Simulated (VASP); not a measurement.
# Br (Fd-3m) in VASP: further runs, part 2 of 2

VASP 6.6.1.

### Step 4. Single point, LDA

This run uses another cell than the first one, of 38.07 Å³/atom.

Contents of INCAR:

```
ALGO = Normal ; EDIFF = 1E-6
ENCUT = 500 ; GGA_COMPAT = F
ISIF = 2 ; ISMEAR = -1
LASPH = T ; LCHARG = T
LELF = T ; LREAL = F
LVHAR = T ; LWAVE = F
NBANDS = 14 ; NELM = 120
PREC = Accurate ; SIGMA = 0.08
```

Contents of KPOINTS:

```
k-points
0
Gamma
  11 11 11
```

Contents of POSCAR:

```
Br
1.0
    0.0000000000      3.3639508418      3.3639508418
    3.3639508418      0.0000000000      3.3639508418
    3.3639508418      3.3639508418      0.0000000000
Br
2
Direct
   -0.1250000000     -0.1250000000     -0.1250000000
    0.1250000000      0.1250000000      0.1250000000
```

Potentials or basis: VASP PAW LDA potentials, release 64 (Br).

On the command line:

```sh
> cat potpaw_LDA.64/Br/POTCAR > POTCAR
> mpirun -np 1 vasp_std > vasp.out
```

OUTCAR:

```text
EDIFF = 1E-6
   ENCUT = 500
   ISIF = 2
   ISMEAR = -1
   LASPH = T
   LREAL = F
   NELM = 120
   PREC = Accurate

 ion  position               nearest neighbor table
   1  0.875  0.875  0.875-
   2  0.125  0.125  0.125-

  LATTYP: Found a face centered cubic cell.
 ALAT       =     6.7279016836

  Lattice vectors:

 A1 = (   0.0000000000,   3.3639508418,   3.3639508418)
 A2 = (   3.3639508418,   0.0000000000,   3.3639508418)
 A3 = (   3.3639508418,   3.3639508418,   0.0000000000)

Analysis of symmetry for initial positions (statically):
=====================================================================
 Subroutine PRICEL returns:
 Original cell was already a primitive cell.

 Routine SETGRP: Setting up the symmetry group for a
 face centered cubic supercell.

 Subroutine GETGRP returns: Found 48 space group operations
 (whereof 12 operations were pure point group operations)
 out of a pool of 48 trial point group operations.

The static configuration has the point symmetry D_3d.
 The point group associated with its full space group is O_h .

Analysis of symmetry for dynamics (positions and initial velocities):
=====================================================================
 Subroutine PRICEL returns:
 Original cell was already a primitive cell.

 Routine SETGRP: Setting up the symmetry group for a
 face centered cubic supercell.

 Subroutine GETGRP returns: Found 48 space group operations
 (whereof 12 operations were pure point group operations)
 out of a pool of 48 trial point group operations.

The dynamic configuration has the point symmetry D_3d.
 The point group associated with its full space group is O_h .

 Subroutine INISYM returns: Found 48 space group operations
 (whereof 12 operations are pure point group operations),
 and found     1 'primitive' translations

----------------------------------------------------------------------------------------

                                     Primitive cell

  volume of cell :      76.1340

  direct lattice vectors                    reciprocal lattice vectors
     0.000000000  3.363950842  3.363950842    -0.148634752  0.148634752  0.148634752
     3.363950842  0.000000000  3.363950842     0.148634752 -0.148634752  0.148634752
     3.363950842  3.363950842  0.000000000     0.148634752  0.148634752 -0.148634752

  length of vectors
     4.757344904  4.757344904  4.757344904     0.257442943  0.257442943  0.257442943

  position of ions in fractional coordinates (direct lattice)
     0.875000000  0.875000000  0.875000000
     0.125000000  0.125000000  0.125000000

  ion indices of the primitive-cell ions
   primitive index   ion index
                 1           1
                 2           2

----------------------------------------------------------------------------------------

 KPOINTS: k-points

Automatic generation of k-mesh.
 Grid dimensions read from file:
 generate k-points for:   11   11   11

 Generating k-lattice:

  Cartesian coordinates                     Fractional coordinates (reciprocal lattice)
    -0.013512250  0.013512250  0.013512250     0.090909091  0.000000000  0.000000000
     0.013512250 -0.013512250  0.013512250     0.000000000  0.090909091  0.000000000
     0.013512250  0.013512250 -0.013512250     0.000000000  0.000000000  0.090909091

  Length of vectors
     0.023403904  0.023403904  0.023403904

  Shift w.r.t. Gamma in fractional coordinates (k-lattice)
     0.000000000  0.000000000  0.000000000

 Subroutine IBZKPT returns following result:
 ===========================================

 Found     56 irreducible k-points:

 Following reciprocal coordinates:
            Coordinates               Weight
  0.000000  0.000000  0.000000      1.000000
  0.090909  0.000000  0.000000      8.000000
  0.181818  0.000000  0.000000      8.000000
  0.272727  0.000000  0.000000      8.000000
  0.363636  0.000000  0.000000      8.000000
  0.454545  0.000000  0.000000      8.000000
[... 16 lines left out ...]
 -0.272727  0.181818  0.000000     24.000000
 -0.181818  0.181818  0.000000     12.000000
 [... further k-points ...]
   k-points           NKPTS =     56   k-points in BZ     NKDIM =     56   number of bands    NBANDS=     14
   number of dos      NEDOS =    301   number of ions     NIONS =      2
   total plane-waves  NPLWV =  46656
   dimension x,y,z NGX =    36 NGY =   36 NGZ =   36
   dimension x,y,z NGXF=    72 NGYF=   72 NGZF=   72
   ions per type =               2
   NGX,Y,Z   is equivalent  to a cutoff of  12.58, 12.58, 12.58 a.u.
   NGXF,Y,Z  is equivalent  to a cutoff of  25.16, 25.16, 25.16 a.u.
 SYSTEM =  unknown system
   PREC   = accura    normal or accurate (medium, high low for compatibility)
   ISTART =      0    job   : 0-new  1-cont  2-samecut
   ICHARG =      2    charge: 1-file 2-atom 10-const
   ISPIN  =      1    spin polarized calculation?
   LNONCOLLINEAR =      F non collinear calculations
   LSORBIT =      F    spin-orbit coupling
   LASPH  =      T    aspherical Exc in radial PAW
   ENCUT  =  500.0 eV  36.75 Ry    6.06 a.u.   8.67  8.67  8.67*2*pi/ulx,y,z
   NELM   =    120;   NELMIN=  2; NELMDL= -5     # of ELM steps
   EDIFF  = 0.1E-05   stopping-criterion for ELM
   LREAL  =      F    real-space projection
   EDIFFG = 0.1E-04   stopping-criterion for IOM
   NSW    =      0    number of steps for IOM
   IBRION =     -1    ionic relax: 0-MD 1-quasi-New 2-CG
   NFREE  =      0    steps in history (QN), initial steepest desc. (CG)
   ISIF   =      2    stress and relaxation
   ISYM   =      2    0-nonsym 1-usesym 2-fastsym
   POTIM  = 0.5000    time-step for ionic-motion
   TEBEG  =    0.0;   TEEND  =   0.0 temperature during run
   PSTRESS=    0.0 pullay stress
   NELECT =      14.0000    total number of electrons
   NUPDOWN=      -1.0000    fix difference up-down
   EMIN   =  10.00;   EMAX   =-10.00  energy-range for DOS
   EFERMI =   0.00;   METHOD = LEGACY
   ISMEAR =    -1;   SIGMA  =   0.08  broadening in eV -4-tet -1-fermi 0-gaus
   EFERMI_NEDOS =   21; number of points for ismear=-14 and -15
   IALGO  =     38    algorithm
   IMIX   =      4    mixing-type and parameters
     AMIX     =   0.40;   BMIX     =  1.00
     AMIX_MAG =   1.60;   BMIX_MAG =  1.00
  volume/ion in A,a.u.               =      38.07       256.89
  Fermi-wavevector in a.u.,A,eV,Ry     =   0.930946  1.759233 11.791634  0.866661
  Thomas-Fermi vector in A             =   2.057388
   LORBIT       =      0    0 simple, 1 ext, 2 COOP (PROOUT), +10 PAW based schemes
   GGA     = CA    functional components
   LHFCALC =     F    Hartree Fock is set to
   AEXX    =    0.0000 exact exchange contribution
   IVDW    =     0    specifies the selected vdW correction
   LEPSILON=     F    determine dielectric tensor
   LRPA    =     F    only Hartree local field effects (RPA)
 non-spin polarized calculation
  energy-cutoff  :      500.00
  volume of cell :       76.13
 maximum number of plane-waves:      1956
   NGX = 17   NGY = 17   NGZ = 17

 number of electron      14.0000004 magnetization

 Free energy of the ion-electron system (eV)
  ---------------------------------------------------
  ext. energy  EPLUGINS =         0.00000000
  ---------------------------------------------------
  free energy    TOTEN  =        -2.89919907 eV

  energy without entropy =       -2.81392404  energy(sigma->0) =       -2.85656156

 E-fermi :  -0.4409     XC(G=0):  -7.7199

 val. band max:       -0.4487214050   @ k =   0.4545   0.1818   0.0909
 cond. band min:      -0.4276401879   @ k =  -0.4545   0.0909   0.0000
 fundamental gap:      0.0210812170
 Fermi energy:        -0.4409232587

 k-point     1 :       0.0000    0.0000    0.0000
  band No.  band energies     occupation
      1     -16.1048      2.00000
      2     -13.5153      2.00000
      3      -3.6191      2.00000
      4      -3.6191      2.00000
      5      -3.6191      2.00000
      6      -1.5291      2.00000
      7      -1.5291      2.00000
      8      -1.5291      2.00000
      9       4.2069      0.00000
     10       8.2713      0.00000
     11       8.2713      0.00000
     12       9.7539      0.00000
     13       9.7539      0.00000
     14       9.7539      0.00000
[... 375 lines left out ...]
 k-point    24 :      -0.1818    0.1818    0.0000
  band No.  band energies     occupation
      1     -15.7849      2.00000
      2     -13.9815      2.00000
      3      -4.3412      2.00000
      4      -3.8888      2.00000
      5      -3.5503      2.00000
      6      -1.3997      1.99999
      7      -1.1256      1.99962
      8      -0.6778      1.90155
      9       5.7246      0.00000
     10       7.2641      0.00000
     11       7.5957      0.00000
     12       9.6509      0.00000
     13      10.2816      0.00000
     14      11.1268      0.00000

 [... further k-points ...]
[... 5 lines left out ...]
  --------------------------------------------------------------------------------------
  -------------------------------------------------------------------------------------
  Total        0.0091682      0.0091682      0.0091682      0.0000000      0.0000000      0.0000000
  in kB        0.1929365      0.1929365      0.1929365      0.0000000      0.0000000      0.0000000
  external PRESSURE =       0.1929365 kB  Pullay stress =       0.0000000 kB

 VOLUME and BASIS-vectors are now :
 -----------------------------------------------------------------------------
  energy-cutoff  :      500.00
  volume of cell :       76.13
      direct lattice vectors                 reciprocal lattice vectors
     0.000000000  3.363950842  3.363950842    -0.148634752  0.148634752  0.148634752
     3.363950842  0.000000000  3.363950842     0.148634752 -0.148634752  0.148634752
     3.363950842  3.363950842  0.000000000     0.148634752  0.148634752 -0.148634752

 POSITION                                       TOTAL-FORCE (eV/Angst)
 -----------------------------------------------------------------------------------
      5.88691      5.88691      5.88691        -0.000000     -0.000000     -0.000000
      0.84099      0.84099      0.84099         0.000000      0.000000      0.000000
 -----------------------------------------------------------------------------------
    total drift:                               -0.000000      0.000000      0.000000

  FREE ENERGIE OF THE ION-ELECTRON SYSTEM (eV)
  ---------------------------------------------------
  free  energy   TOTEN  =        -2.8991990697 eV

  energy  without entropy=       -2.8139240450  energy(sigma->0) =       -2.85656156
```

Run time: 41 s. Hardware: 1 thread of Intel Xeon 8481C, shared host; peak memory 0.19 GiB.

Results:

```yaml
Free_energy: -2.8992 eV
Pressure: 0.0 GPa
Band_gap_on_the_k_mesh: zero (bands 7 and 8 overlap by 1.52 eV)
```

Levels at points of the mesh, in eV from the Fermi level:
```
           k point  band 3  band 4  band 5  band 6  band 7  band 8  band 9  band 10  band 11  band 12
(0.00, 0.00, 0.00)   -3.18   -3.18   -3.18   -1.09   -1.09   -1.09    4.65     8.71     8.71    10.19
```

### Step 5. Single point, LDA (28.55 Å³/atom)

This run uses another cell than the first one, of 28.55 Å³/atom.

Contents of INCAR:

```
SYSTEM = Br
PREC     = Accurate       ! precision mode
ENCUT    = 500            ! plane-wave cutoff, eV
EDIFF    = 1E-6           ! SCF threshold, eV
ISMEAR   = -1             ! smearing method
SIGMA    = 0.08           ! smearing width, eV
LREAL    = .FALSE.        ! projectors in reciprocal space
LASPH    = .TRUE.         ! aspherical terms in the spheres
NELM     = 120            ! most SCF steps
ALGO     = Normal         ! electronic algorithm
ISIF     = 2              ! what is computed and relaxed
LWAVE    = .FALSE.        ! write WAVECAR
LCHARG   = .FALSE.        ! write CHGCAR
NBANDS   = 14             ! bands
GGA_COMPAT= .FALSE.
```

Contents of KPOINTS:

```
Automatic mesh
0
G
  11 11 11
  0 0 0
```

Contents of POSCAR:

```
Br
1.0
    0.0000000000      3.0563521740      3.0563521740
    3.0563521740      0.0000000000      3.0563521740
    3.0563521740      3.0563521740      0.0000000000
Br
2
Direct
   -0.1250000000     -0.1250000000     -0.1250000000
    0.1250000000      0.1250000000      0.1250000000
```

On the command line:

```sh
> cat potpaw_LDA.64/Br/POTCAR > POTCAR
> mpirun -np 1 vasp_std > vasp.out
```

Run time: 21 s. Hardware: 1 thread of Intel Xeon 8481C, shared host; peak memory 0.17 GiB.

The run converged. Its results:

```yaml
Free_energy: -2.3290 eV
Pressure: 12.4 GPa
Band_gap_on_the_k_mesh: zero (bands 7 and 8 overlap by 2.60 eV)
```

Levels at points of the mesh, in eV from the Fermi level:
| k point | band 3 | band 4 | band 5 | band 6 | band 7 | band 8 | band 9 | band 10 | band 11 | band 12 |
| --- | --- | --- | --- | --- | --- | --- | --- | --- | --- | --- |
| (0.00, 0.00, 0.00) | -4.64 | -4.64 | -4.64 | -1.83 | -1.83 | -1.83 | 4.14 | 7.94 | 7.94 | 9.93 |

Caveat: the cell stands under pressure.

### Step 6. Single point, LDA (24.74 Å³/atom)

Contents of INCAR:

```
SYSTEM = Br
PREC = Accurate
ENCUT = 500
EDIFF = 1E-6
ISMEAR = -1
SIGMA = 0.08
LREAL = .False.
LASPH = .True.
NELM = 120
ALGO = Normal
ISIF = 2
LWAVE = .False.
LCHARG = .False.
GGA = CA
NBANDS = 14
GGA_COMPAT = .False.
```

Contents of KPOINTS:

```
Automatic mesh
0
Gamma
  11 11 11
  0 0 0
```

Contents of POSCAR:

```
Br
1.0
    0.0000000000      2.9139857676      2.9139857676
    2.9139857676      0.0000000000      2.9139857676
    2.9139857676      2.9139857676      0.0000000000
Br
2
Direct
   -0.1250000000     -0.1250000000     -0.1250000000
    0.1250000000      0.1250000000      0.1250000000
```

Potentials or basis: VASP PAW LDA potentials, release 64 (Br).

On the command line:

```sh
> cat potpaw_LDA.64/Br/POTCAR > POTCAR
> mpirun -np 1 vasp_std > vasp.out
```

Wall time 21 s (1 thread of Intel Xeon 8481C, shared host); peak memory 0.16 GiB.

Results (log left out):

```yaml
Free_energy: -1.4681 eV
Pressure: 25.1 GPa
Band_gap_on_the_k_mesh: zero (bands 7 and 8 overlap by 3.33 eV)
```

Levels at points of the mesh, in eV from the Fermi level:
```
           k point  band 4  band 5  band 6  band 7  band 8  band 9  band 10  band 11
(0.00, 0.00, 0.00)   -5.49   -5.49   -2.30   -2.30   -2.30    3.88     7.49     7.49
```

Caveat: the cell stands under pressure.

### Step 7. Relaxation of cell and atoms, LDA

This run uses another cell than the first one, of 33.75 Å³/atom.

Contents of INCAR:

```
ALGO = Normal
EDIFF = 1E-7
EDIFFG = -0.005
ENCUT = 500
GGA = CA
GGA_COMPAT = F
IBRION = 2
ISIF = 3
ISMEAR = -1
LASPH = T
LCHARG = F
LREAL = F
LWAVE = F
NELM = 120
NELMIN = 4
NSW = 60
PREC = Accurate
SIGMA = 0.08
```

Contents of KPOINTS:

```
k-points
0
Gamma
  11 11 11
```

Contents of POSCAR:

```
Br
1.0
    0.0000000000      3.2316520351      3.2316520351
    3.2316520351      0.0000000000      3.2316520351
    3.2316520351      3.2316520351      0.0000000000
Br
2
Direct
   -0.1250000000     -0.1250000000     -0.1250000000
    0.1250000000      0.1250000000      0.1250000000
```

On the command line:

```sh
> cat potpaw_LDA.64/Br/POTCAR > POTCAR
> mpirun -np 1 vasp_std > vasp.out
```

It took 1.8 min on 1 thread of Intel Xeon 8481C, shared host; peak memory 0.19 GiB.

Results (log left out):

```
Free energy                           : -2.8985 eV
Relaxed volume                        : 38.06 Å³/atom
Relaxed cell                          : a = 4.757 Å, b = 4.757 Å, c = 4.757 Å, α = 60.00°, β = 60.00°, γ = 60.00°
Space group after relaxing (to 0.1 Å) : Fd-3m (No. 227)
Energy gained by relaxing             : 43.5 meV/atom
Ionic steps                           : 4
Pressure after relaxing               : 0.0 GPa
Band gap on the k mesh                : zero (bands 7 and 8 overlap by 1.52 eV)
```

Step by step:
```tsv
step	energy change (eV)	largest force (eV/Å)	pressure (GPa)	volume (Å³)
1	0.0000	0.0000	3.59	67.50
2	-0.0860	0.0000	0.32	75.17
3	-0.0869	0.0000	-0.03	76.31
4	-0.0870	0.0000	0.02	76.12
```

Final structure:
```
CELL_PARAMETERS angstrom
0.00000 3.36380 3.36380
3.36380 0.00000 3.36380
3.36380 3.36380 0.00000
ATOMIC_POSITIONS crystal
Br 0.87500 0.87500 0.87500
Br 0.12500 0.12500 0.12500
```

Levels at points of the mesh, in eV from the Fermi level:
| k point | band 4 | band 5 | band 6 | band 7 | band 8 | band 9 | band 10 | band 11 |
| --- | --- | --- | --- | --- | --- | --- | --- | --- |
| (0.00, 0.00, 0.00) | -3.18 | -3.18 | -1.09 | -1.09 | -1.09 | 4.65 | 8.71 | 8.71 |

### Step 8. Overview

| task | cell | k mesh | gap on the mesh (eV) | pressure (GPa) |
| --- | --- | --- | --- | --- |
| single point | a = 4.121 Å, angles 60.0°, 2 atoms | 11 × 11 × 11 | none | 25.1 |
| single point | a = 3.898 Å, angles 60.0°, 2 atoms | 14 × 14 × 14 | none | 48.7 |
| single point | a = 4.757 Å, angles 60.0°, 2 atoms | 11 × 11 × 11 | none | 0.0 |
| single point | a = 4.322 Å, angles 60.0°, 2 atoms | 11 × 11 × 11 | none | 12.4 |
| relaxation of cell and atoms | relaxed from a = 4.570 Å, angles 60.0°, 2 atoms | 11 × 11 × 11 | none | 0.0 |

Alike in all rows: level LDA; potentials or basis VASP PAW LDA potentials, release 64 (Br); no spin polarisation; cutoff (eV) 500; smearing fermi-dirac 0.08 eV.

Caveats: the cell stands under pressure (at least some runs).

Absolute energies hang on the potentials; compare differences alone.

The gap in the log of VASP goes by the Fermi energy; the results here count the filled bands.